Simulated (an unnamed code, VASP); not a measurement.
# Two plane-wave programs on GaAs

INCAR

```
PREC     = Accurate       # precision mode
ENCUT    = 600            # plane-wave cutoff, eV
EDIFF    = 1E-7           # SCF threshold, eV
ISMEAR   = 0              # smearing method
SIGMA    = 0.01           # smearing width, eV
LREAL    = False          # projectors in reciprocal space
LASPH    = True           # aspherical terms in the spheres
NELM     = 80             # most SCF steps
ALGO     = Normal         # electronic algorithm
ISIF     = 3              # what is computed and relaxed
LWAVE    = False          # write WAVECAR
LCHARG   = False          # write CHGCAR
GGA      = CA             # functional
IBRION   = 2              # ionic algorithm
NSW      = 80             # ionic steps
EDIFFG   = -0.001         # ionic threshold
```

The input KPOINTS:

```
Automatic mesh
0
Gamma
  12 12 12
```

Contents of POSCAR:

```
GaAs
1.0
    0.0000000000      2.8015691422      2.8015691422
    2.8015691422      0.0000000000      2.8015691422
    2.8015691422      2.8015691422      0.0000000000
Ga As
1 1
Direct
    0.0000000000      0.0000000000      0.0000000000
    0.7500000000      0.7500000000      0.7500000000
```

Input for the unnamed code:

```yaml
crystal:
  lattice:
    - [0.0, 2.8015691422, 2.8015691422]
    - [2.8015691422, 0.0, 2.8015691422]
    - [2.8015691422, 2.8015691422, 0.0]
  atoms:
    - { symbol: Ga, position: [0.0, 0.0, 0.0] }
    - { symbol: As, position: [0.75, 0.75, 0.75] }
basis:
  ecutwfc: 420
kpoints:
  mp_grid: { grid: [12, 12, 12] }
hamiltonian:
  xc: lda
  pseudopotentials: { kind: paw, paw: { folder: soft_1 } }
scf:
  occupations: { method: fixed }
output:
  forces: true
  stress: true
  eigenvalues: true
relax:
  adjacent_minimum: "off"
  f_tol: 0.001
  max_steps: 60
  cell: { stress_tol: 0.01 }
```

Alike in both runs: task relaxation of cell and atoms; functional LDA; k mesh 12 × 12 × 12; no spin polarisation.

|  | VASP | unnamed code |
| --- | --- | --- |
| version | VASP 6.6.1 | unnamed code |
| potentials or method | VASP PAW LDA potentials, release 64 (Ga_d, As), cutoff 600 eV | scalar-relativistic, plane waves, PAW |
| occupations | gaussian, width 0.01 eV | fixed |
| valence electrons in the cell | 18 | 28 |

VASP gave:

```
gap on the k mesh at the Fermi level, each at its own relaxed structure (eV) : 0.50
relaxed volume (Å³/atom)                                                     : 22.08
relaxed cell length with the largest relative difference (Å)                 : 3.968
```

Which values does the unnamed code return?

gap on the k mesh at the Fermi level, each at its own relaxed structure (eV): 0.49; relaxed volume (Å³/atom): 21.99; relaxed cell length with the largest relative difference (Å): 3.962.

LDA's correlation is that of Perdew and Zunger in VASP and of Perdew and Wang (1992) in the unnamed code. VASP's potentials hold 18 valence electrons a cell and the unnamed code's 28, so a difference there can come from the potentials and not from the codes.

Time and hardware:

- unnamed code: 1.9 s of wall time on 4 threads of an Intel Xeon 6975P-C (Granite Rapids), started by `dft run input.yaml --threads 4 --pin off --max-ram 10240MiB --backend cpu --events-out ev --progress --plain --runs-dir out`.

Each time is that of a single run on a shared host, so it is rough. The unnamed code's time covers its whole relaxation, of 2 steps. The unnamed code was a development build.
